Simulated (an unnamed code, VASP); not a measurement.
Bi2Te3: VASP beside the unnamed code

The input INCAR:

```
SYSTEM = Bi2Te3
  PREC = Accurate
  ENCUT = 520
  EDIFF = 1E-6
  ISMEAR = -1
  SIGMA = 0.08
  LREAL = .FALSE.
  LASPH = .TRUE.
  NELM = 60
  ALGO = Normal
  ISIF = 2
  LWAVE = .FALSE.
  LCHARG = .FALSE.
  GGA = CA
  NBANDS = 32
```

File KPOINTS:

```
regular mesh
0
G
  8 8 8
  0 0 0
```

The input POSCAR:

```
Bi2Te3
1.0
    2.1634171494      1.2490494735      9.7436197600
   -2.1634171494      1.2490494735      9.7436197600
    0.0000000000     -2.4980989472      9.7436197600
Bi Te
2 3
Direct
    0.8120000000      0.8120000000      0.8120000000
    0.4020000000      0.4020000000      0.4020000000
    0.6110000000      0.6110000000      0.6110000000
    0.2000000000      0.2000000000      0.2000000000
    0.0000000000      0.0000000000      0.0000000000
```

Input for the unnamed code:

```yaml
crystal:
  lattice:
    - [2.1634171494, 1.2490494735, 9.74361976]
    - [-2.1634171494, 1.2490494735, 9.74361976]
    - [0.0, -2.4980989472, 9.74361976]
  atoms:
    - { symbol: Bi, position: [0.812, 0.812, 0.812] }
    - { symbol: Bi, position: [0.402, 0.402, 0.402] }
    - { symbol: Te, position: [0.611, 0.611, 0.611] }
    - { symbol: Te, position: [0.2, 0.2, 0.2] }
    - { symbol: Te, position: [0.0, 0.0, 0.0] }
kpoints:
  mp_grid: { grid: [8, 8, 8] }
  band_path:
    path:
      - [0.0, 0.0, 0.0]
      - [0.5, 0.5, 0.5]
      - [0.8223779553, 0.1776220447, 0.5]
      - [0.5, -0.1776220447, 0.1776220447]
      - [0.5, 0.0, 0.0]
      - [0.0, 0.0, 0.0]
      - [0.3388110223, -0.3388110223, 0.0]
      - [0.6611889777, 0.0, 0.3388110223]
      - [0.5, 0.0, 0.5]
    npoints: 5
scf:
  occupations: { method: fermi_dirac, width: 0.08 }
hamiltonian:
  xc: lda
  pseudopotentials: { kind: all_electron, lapw: { basis_error: 0.001 } }
output:
  forces: true
  stress: true
  eigenvalues: true
```

Change from the starting cell: volume scaled by 0.94.

Alike in both runs: task single point; functional LDA; k mesh 8 × 8 × 8; occupations fermi-dirac, width 0.08 eV; no spin polarisation.

```csv
,VASP,unnamed code
version,VASP 6.6.1,unnamed code
potentials or method,"VASP PAW LDA potentials, release 64 (Bi_d, Te), cutoff 520 eV","all-electron LAPW, scalar-relativistic"
```

```csv
,VASP,unnamed code,unnamed code less VASP
pressure (GPa),1.6,1.5,-0.10
"traceless stress, the component that is largest in VASP (GPa)",-0.72,-0.71,+0.005
rms of the force components (eV/Å),0.595,0.583,-0.0121
```

LDA's correlation is that of Perdew and Zunger in VASP and of Perdew and Wang (1992) in the unnamed code. Atom by atom the forces differ by 0.013 eV/Å (rms over components). The unnamed code ran all-electron here, and VASP with PAW potentials.

Spin-orbit coupling is off throughout.

Time and hardware:

- unnamed code: 190 s of wall time on 2 threads of an Arm Neoverse V1, started by `dft run input.yaml --threads 2 --pin off --max-ram 8192MiB --backend cpu --events-out ev --progress --plain --runs-dir out`.

Each time is that of a single run on a host shared with other jobs, which can slow it. A time includes anything else that the run computed. The unnamed code was a development build.
